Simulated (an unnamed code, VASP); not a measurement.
## Two plane-wave programs on CsBr

File INCAR:

```
ALGO     = Normal         # electronic algorithm
EDIFF    = 1E-6           # SCF threshold, eV
ENCUT    = 520            # plane-wave cutoff, eV
GGA      = PE             # functional
ISIF     = 2              # what is computed and relaxed
ISMEAR   = -1             # smearing method
LASPH    = T              # aspherical terms in the spheres
LCHARG   = T              # write CHGCAR
LELF     = T              # ELF
LREAL    = F              # projectors in reciprocal space
LVHAR    = T            
LWAVE    = F              # write WAVECAR
NBANDS   = 24             # bands
NELM     = 100            # most SCF steps
PREC     = Accurate       # precision mode
SIGMA    = 0.02           # smearing width, eV
```

File KPOINTS:

```
k-points
0
Gamma
  6 6 4
```

The input POSCAR:

```
CsBr
1.0
    6.4469568093      0.0000000000      0.0000000000
   -3.2234784047      5.5832283740      0.0000000000
    0.0000000000      0.0000000000      7.2017786222
Cs Br
2 2
Direct
    0.3333333333      0.6666666667     -0.0625000000
    0.6666666667      0.3333333333      0.4375000000
    0.3333333333      0.6666666667      0.4375000000
    0.6666666667      0.3333333333      0.9375000000
```

Input for the unnamed code:

```yaml
crystal:
  lattice:
    - [6.4469568093, 0.0, 0.0]
    - [-3.2234784047, 5.583228374, 0.0]
    - [0.0, 0.0, 7.2017786222]
  atoms:
    - { symbol: Cs, position: [0.3333333333, 0.6666666667, -0.0625] }
    - { symbol: Cs, position: [0.6666666667, 0.3333333333, 0.4375] }
    - { symbol: Br, position: [0.3333333333, 0.6666666667, 0.4375] }
    - { symbol: Br, position: [0.6666666667, 0.3333333333, 0.9375] }
kpoints:
  mp_grid: { grid: [6, 6, 4] }
  band_path:
    path:
      - [0.0, 0.0, 0.0]
      - [0.5, 0.0, 0.0]
      - [0.3333333333, 0.3333333333, 0.0]
      - [0.0, 0.0, 0.5]
      - [0.5, 0.0, 0.5]
      - [0.3333333333, 0.3333333333, 0.5]
    npoints: 1
hamiltonian:
  xc: pbe
scf:
  occupations: { method: fermi_dirac, width: 0.02 }
  n_extra_bands: 5
output:
  forces: true
  stress: true
  eigenvalues: true
```

Change from the starting cell: epitaxial_xy strain +3.7%.

Alike in both runs: task single point; functional PBE; k mesh 6 × 6 × 4; occupations fermi-dirac, width 0.02 eV; no spin polarisation.

```csv
,VASP,unnamed code
version,VASP 6.6.1,unnamed code
potentials or method,"VASP PAW PBE potentials, release 64 (Cs_sv, Br)","plane waves, PAW"
plane-wave cutoff (eV),520,420
valence electrons in the cell,32,32
```

```tsv
	VASP	unnamed code	unnamed code less VASP
gap on the k mesh at the Fermi level (eV)	3.93	3.94	+0.008
pressure (GPa)	-0.2	-0.2	-0.01
traceless stress, the component that is largest in VASP (GPa)	0.43	0.42	-0.015
```

With one functional, cell and mesh, what is left measures potentials, basis and numerics.

Neither program's run includes spin-orbit coupling.
